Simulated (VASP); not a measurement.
Here is a VASP 6.6.1 calculation.

The input INCAR:

```
SYSTEM = Cl
  PREC = Accurate
  ENCUT = 520
  EDIFF = 1E-6
  ISMEAR = -1
  SIGMA = 0.05
  LREAL = .FALSE.
  LASPH = .TRUE.
  NELM = 60
  ALGO = Normal
  ISIF = 2
  LWAVE = .FALSE.
  LCHARG = .FALSE.
  GGA = PE
  NBANDS = 10
```

KPOINTS

```
regular mesh
0
G
  18 18 18
  0 0 0
```

Contents of POSCAR:

```
Cl
1.0
    2.8840990321      0.0000000000      0.0000000000
    0.0000000000      2.8840990321      0.0000000000
    0.0000000000      0.0000000000      2.8840990321
Cl
1
Direct
    0.0000000000      0.0000000000      0.0000000000
```

Potentials or basis: VASP PAW PBE potentials, release 64 (Cl).

The run is started by

```sh
$ cat potpaw_PBE.64/Cl/POTCAR > POTCAR
$ mpirun -np 1 vasp_std > vasp.out
```

(1) What does it give for the band gap on the k mesh?

(2) Estimate the pressure.

## Answers

(1) zero (an odd number of electrons rules out a gap without spin polarisation).

(2) -0.9 GPa.

Caveat: an odd number of electrons without spin polarisation forces a metal; a magnetic or distorted state may lie lower.

Time and hardware: the PBE single point behind this took 44 s of wall time on one MPI rank of Intel Xeon (Emerald Rapids). The host was shared with other jobs.
